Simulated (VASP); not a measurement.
# YB7 (Pm-3m) in VASP: further runs, part 2 of 2

VASP 6.6.1. Earlier steps stand in the parts before.

## 3. Single point, PBE

This run uses another cell than the first one, of 12.38 Å³/atom.

INCAR reads:

```
PREC = Accurate ; ENCUT = 500
EDIFF = 1E-6 ; ISMEAR = 0
SIGMA = 0.1 ; LREAL = F
LASPH = T ; NELM = 120
ALGO = Normal ; ISIF = 2
LWAVE = F ; LCHARG = F
GGA = PE ; NBANDS = 26
GGA_COMPAT = F
```

KPOINTS reads:

```
regular mesh
0
Gamma
  8 8 8
```

POSCAR reads:

```
YB7
1.0
    4.6265281995      0.0000000000      0.0000000000
    0.0000000000      4.6265281995      0.0000000000
    0.0000000000      0.0000000000      4.6265281995
Y B
1 7
Direct
    0.0000000000      0.0000000000      0.0000000000
    0.5000000000      0.5000000000      0.5000000000
    0.8381403097      0.5000000000      0.5000000000
    0.1618596903      0.5000000000      0.5000000000
    0.5000000000      0.8381403097      0.5000000000
    0.5000000000      0.1618596903      0.5000000000
    0.5000000000      0.5000000000      0.8381403097
    0.5000000000      0.5000000000      0.1618596903
```

Potentials or basis: VASP PAW PBE potentials, release 64 (Y_sv, B).

Run with:

```sh
> cat potpaw_PBE.64/Y_sv/POTCAR potpaw_PBE.64/B/POTCAR > POTCAR
> mpirun -np 1 vasp_std > vasp.out
```

OUTCAR:

```text
PREC = Accurate
   ENCUT = 500
   EDIFF = 1E-6
   ISMEAR = 0
   LREAL = F
   LASPH = T
   NELM = 120
   ISIF = 2
   GGA = PE

 ion  position               nearest neighbor table
   1  0.000  0.000  0.000-
   2  0.500  0.500  0.500-   3 1.56   4 1.56   5 1.56   6 1.56   7 1.56   8 1.56
   3  0.838  0.500  0.500-   4 1.50   2 1.56
   4  0.162  0.500  0.500-   3 1.50   2 1.56
   5  0.500  0.838  0.500-   6 1.50   2 1.56
   6  0.500  0.162  0.500-   5 1.50   2 1.56
   7  0.500  0.500  0.838-   8 1.50   2 1.56
   8  0.500  0.500  0.162-   7 1.50   2 1.56

  LATTYP: Found a simple cubic cell.
 ALAT       =     4.6265281995

  Lattice vectors:

 A1 = (   4.6265281995,   0.0000000000,   0.0000000000)
 A2 = (   0.0000000000,   4.6265281995,   0.0000000000)
 A3 = (   0.0000000000,   0.0000000000,   4.6265281995)

Analysis of symmetry for initial positions (statically):
=====================================================================
 Subroutine PRICEL returns:
 Original cell was already a primitive cell.

 Routine SETGRP: Setting up the symmetry group for a
 simple cubic supercell.

 Subroutine GETGRP returns: Found 48 space group operations
 (whereof 48 operations were pure point group operations)
 out of a pool of 48 trial point group operations.

The static configuration has the point symmetry O_h .

Analysis of symmetry for dynamics (positions and initial velocities):
=====================================================================
 Subroutine PRICEL returns:
 Original cell was already a primitive cell.

 Routine SETGRP: Setting up the symmetry group for a
[... 136 lines left out ...]
   IMIX   =      4    mixing-type and parameters
     AMIX     =   0.40;   BMIX     =  1.00
     AMIX_MAG =   1.60;   BMIX_MAG =  1.00
  volume/ion in A,a.u.               =      12.38        83.54
  Fermi-wavevector in a.u.,A,eV,Ry     =   1.123405  2.122927 17.171074  1.262038
  Thomas-Fermi vector in A             =   2.260071
   LORBIT       =      0    0 simple, 1 ext, 2 COOP (PROOUT), +10 PAW based schemes
   GGA     = PE    functional components
   LHFCALC =     F    Hartree Fock is set to
   AEXX    =    0.0000 exact exchange contribution
   IVDW    =     0    specifies the selected vdW correction
   LEPSILON=     F    determine dielectric tensor
   LRPA    =     F    only Hartree local field effects (RPA)
 non-spin polarized calculation
 Gauss-broadening in eV      SIGMA  =   0.10
  energy-cutoff  :      500.00
  volume of cell :       99.03
 maximum number of plane-waves:      2535
 NGX is ok and might be reduce to    36

 number of electron      31.9999999 magnetization

 Free energy of the ion-electron system (eV)
  ---------------------------------------------------
  ext. energy  EPLUGINS =         0.00000000
  ---------------------------------------------------
  free energy    TOTEN  =       -45.97918163 eV

  energy without entropy =      -45.97015441  energy(sigma->0) =      -45.97466802

 E-fermi :   4.6108     XC(G=0): -10.0270

 val. band max:        4.6046902731   @ k =   0.3750   0.3750   0.2500
 cond. band min:       4.6319648926   @ k =   0.1250   0.1250   0.0000
 fundamental gap:      0.0272746195
 Fermi energy:         4.6108253381

 k-point     1 :       0.0000    0.0000    0.0000
  band No.  band energies     occupation
      1     -39.9853      2.00000
      2     -19.8543      2.00000
      3     -19.8543      2.00000
      4     -19.8543      2.00000
      5     -10.9098      2.00000
      6      -5.1201      2.00000
[... 685 lines left out ...]
     25       8.1196      0.00000
     26       8.9620      0.00000

 [... further k-points ...]

------------------------ aborting loop because EDIFF is reached ----------------------------------------

  FORCE on cell =-STRESS in cart. coord.  units (eV):
  Direction    XX          YY          ZZ          XY          YZ          ZX
  --------------------------------------------------------------------------------------
  -------------------------------------------------------------------------------------
  Total       -0.0321564     -0.0321564     -0.0321564      0.0000000      0.0000000      0.0000000
  in kB       -0.5202501     -0.5202501     -0.5202501      0.0000000      0.0000000      0.0000000
  external PRESSURE =      -0.5202501 kB  Pullay stress =       0.0000000 kB

 VOLUME and BASIS-vectors are now :
 -----------------------------------------------------------------------------
  energy-cutoff  :      500.00
  volume of cell :       99.03
      direct lattice vectors                 reciprocal lattice vectors
     4.626528200  0.000000000  0.000000000     0.216144797  0.000000000  0.000000000
     0.000000000  4.626528200  0.000000000     0.000000000  0.216144797  0.000000000
     0.000000000  0.000000000  4.626528200     0.000000000  0.000000000  0.216144797

 POSITION                                       TOTAL-FORCE (eV/Angst)
 -----------------------------------------------------------------------------------
      0.00000      0.00000      0.00000        -0.000000      0.000000      0.000000
      2.31326      2.31326      2.31326        -0.000000      0.000000      0.000000
      3.87768      2.31326      2.31326         0.009678     -0.000000      0.000000
      0.74885      2.31326      2.31326        -0.009678      0.000000      0.000000
      2.31326      3.87768      2.31326        -0.000000      0.009678      0.000000
      2.31326      0.74885      2.31326        -0.000000     -0.009678      0.000000
      2.31326      2.31326      3.87768        -0.000000     -0.000000      0.009678
      2.31326      2.31326      0.74885        -0.000000      0.000000     -0.009678
 -----------------------------------------------------------------------------------
    total drift:                                0.000000      0.000000      0.000000

  FREE ENERGIE OF THE ION-ELECTRON SYSTEM (eV)
  ---------------------------------------------------
  free  energy   TOTEN  =       -45.9791816265 eV

  energy  without entropy=      -45.9701544085  energy(sigma->0) =      -45.97466802
```

OSZICAR:

```text
N       E                     dE             d eps       ncg     rms          rms(c)
DAV:   1     0.974017892207E+02    0.97402E+02   -0.14426E+04  1820   0.109E+03
DAV:   2    -0.478108193143E+02   -0.14521E+03   -0.13771E+03  2274   0.229E+02
DAV:   3    -0.550357770894E+02   -0.72250E+01   -0.70726E+01  2854   0.417E+01
DAV:   4    -0.552032675856E+02   -0.16749E+00   -0.16694E+00  2616   0.549E+00
DAV:   5    -0.552070596534E+02   -0.37921E-02   -0.37901E-02  2650   0.731E-01    0.134E+01
DAV:   6    -0.468644519816E+02    0.83426E+01   -0.11665E+01  2388   0.145E+01    0.105E+01
DAV:   7    -0.460865032048E+02    0.77795E+00   -0.90037E+00  2558   0.112E+01    0.967E+00
DAV:   8    -0.462390259828E+02   -0.15252E+00   -0.32018E+00  2368   0.738E+00    0.357E+00
DAV:   9    -0.460309468684E+02    0.20808E+00   -0.27540E-01  2302   0.242E+00    0.180E+00
DAV:  10    -0.459806539647E+02    0.50293E-01   -0.11709E-01  2382   0.148E+00    0.219E-01
DAV:  11    -0.459794220925E+02    0.12319E-02   -0.28079E-02  2530   0.744E-01    0.196E-01
DAV:  12    -0.459793425409E+02    0.79552E-04   -0.17706E-03  2152   0.199E-01    0.250E-01
DAV:  13    -0.459795255254E+02   -0.18298E-03   -0.21374E-04  2394   0.768E-02    0.122E-01
DAV:  14    -0.459791795396E+02    0.34599E-03   -0.91671E-04  2282   0.131E-01    0.192E-02
DAV:  15    -0.459791821603E+02   -0.26206E-05   -0.69797E-05  2262   0.381E-02    0.447E-03
DAV:  16    -0.459791816265E+02    0.53382E-06   -0.39764E-06  2106   0.925E-03
   1 F= -.45979182E+02 E0= -.45974668E+02  d E =-.902722E-02
```

Run time: 79 s. Hardware: 1 thread of Intel Xeon 8481C, shared host; peak memory 0.25 GiB.

What came out:

```
Free energy            : -45.9792 eV
Pressure               : -0.1 GPa
Largest force          : 0.010 eV/Å
Band gap on the k mesh : zero (bands 16 and 17 overlap by 2.69 eV)
```

Forces in eV/Å, atoms in the order of the input:
```
Y    0.000  0.000  0.000
B    0.000  0.000  0.000
B    0.010  0.000  0.000
B   -0.010  0.000  0.000
B    0.000  0.010  0.000
B    0.000 -0.010  0.000
B    0.000  0.000  0.010
B    0.000  0.000 -0.010
```

The gap in the log of VASP goes by the Fermi energy; the results here count the filled bands.